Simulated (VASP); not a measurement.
A run of VASP 6.6.1 is set up as follows.

File POSCAR:

```
FeBrF
1.0
    3.2785530654      0.0000000000      0.0000000000
   -1.6392765327      2.8393102423      0.0000000000
    0.0000000000      0.0000000000     29.2595166400
Fe F Br
1 1 1
Direct
    0.3333333333      0.6666666667      0.3088073770
    0.6666666667      0.3333333333      0.3513093658
    0.6666666667      0.3333333333      0.2626599502
```

File INCAR.step1:

```
SYSTEM = FeBrF
PREC     = Accurate       ! precision mode
ENCUT    = 520            ! plane-wave cutoff, eV
ISMEAR   = 0              ! smearing method
SIGMA    = 0.01           ! smearing width, eV
LREAL    = .False.        ! projectors in reciprocal space
LASPH    = .True.         ! aspherical terms in the spheres
NELM     = 60             ! most SCF steps
LDIPOL   = .True.       
IDIPOL   = 3            
DIPOL    = 0.5 0.5 0.308
NBANDS   = 18             ! bands
GGA      = PE             ! functional
ALGO     = Normal         ! electronic algorithm
EDIFF    = 1E-4           ! SCF threshold, eV
LWAVE    = .True.         ! write WAVECAR
LCHARG   = .False.        ! write CHGCAR
```

Contents of INCAR.step2:

```
SYSTEM = FeBrF
PREC     = Accurate       ! precision mode
ENCUT    = 520            ! plane-wave cutoff, eV
EDIFF    = 1E-6           ! SCF threshold, eV
ISMEAR   = 0              ! smearing method
SIGMA    = 0.01           ! smearing width, eV
LREAL    = .False.        ! projectors in reciprocal space
LASPH    = .True.         ! aspherical terms in the spheres
NELM     = 60             ! most SCF steps
ALGO     = Normal         ! electronic algorithm
ISIF     = 2              ! what is computed and relaxed
LWAVE    = .False.        ! write WAVECAR
LCHARG   = .False.        ! write CHGCAR
LDIPOL   = .True.       
IDIPOL   = 3            
DIPOL    = 0.5 0.5 0.308
METAGGA  = R2SCAN         ! meta-GGA
LMIXTAU  = .True.       
NBANDS   = 18             ! bands
ISTART   = 1
```

Contents of KPOINTS:

```
Automatic mesh
0
Gamma
  12 12 1
  0 0 0
```

Potentials or basis: VASP PAW PBE potentials, release 64 (Fe, F, Br).

The run is started by

```bash
$ cat potpaw_PBE.64/Fe/POTCAR potpaw_PBE.64/F/POTCAR potpaw_PBE.64/Br/POTCAR > POTCAR
$ cp INCAR.step1 INCAR
$ mpirun -np 1 vasp_std > vasp.out
$ cp INCAR.step2 INCAR
$ mpirun -np 1 vasp_std > vasp.out
```

Question: What does it give for the band gap on the k mesh?

Answer: 0.82 eV (least direct gap 0.90 eV).

Question: Estimate the largest force.

Answer: 0.056 eV/Å.

Forces in eV/Å, atoms in the order of the input:
```
Fe   0.000  0.000  0.056
F    0.000  0.000 -0.018
Br   0.000  0.000 -0.038
```

Caveat: the PAW data sets were made with another functional, which shifts forces and pressure a little; the run has no spin polarisation. Spin polarisation is off, so any magnetic state and its effect on volume and gap are missing.

Cost: the r2SCAN single point behind this (3 atoms in its input) took 9.8 min (wall time) on one MPI rank of Intel Xeon 8259CL. The host was shared with other jobs, which can slow a run.
